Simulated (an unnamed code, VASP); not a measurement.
## NbC in VASP and in the unnamed code

```xyz
2
Lattice="0.0000 2.2346 2.2346 2.2346 0.0000 2.2346 2.2346 2.2346 0.0000" Properties=species:S:1:pos:R:3 pbc="T T T"
Nb    0.0000    0.0000    0.0000
C     2.2346    2.2346    2.2346
```

Alike in both runs: task single point; functional PBE; k mesh 10 × 10 × 10; occupations gaussian, width 0.021 eV; no spin polarisation.

|  | VASP | unnamed code |
| --- | --- | --- |
| version | VASP 6.6.1 | unnamed code |
| potentials or method | VASP PAW PBE potentials, release 64 (Nb_sv, C), cutoff 600 eV | all-electron LAPW, scalar-relativistic |

The unnamed code gave:

```
gap on the k mesh at the Fermi level (eV) : none
pressure (GPa)                            : 3.1
```

Question: What did VASP give for the same quantities?

Answer: gap on the k mesh at the Fermi level (eV): none; pressure (GPa): 2.5.

A gap of «none» marks a metal or a gap that the smearing closes. The unnamed code ran all-electron here, and VASP with PAW potentials.

How long it took:

|  | VASP | unnamed code |
| --- | --- | --- |
| wall time | not given | 6 s |
| run on | 1 core | 1 thread |
| processor | Intel Xeon 6975P-C (Granite Rapids) | Intel Xeon Platinum 8375C (Ice Lake) |
| launch command | `mpirun -np 1 vasp_std > vasp.out` | `dft run input.yaml --threads 1 --pin off --max-ram 3072MiB --backend cpu --events-out ev --progress --plain --runs-dir out` |

Each time is that of a single run on a host shared with other jobs, which can slow it. A run may also have computed things that aren't shown. The unnamed code was a development build.
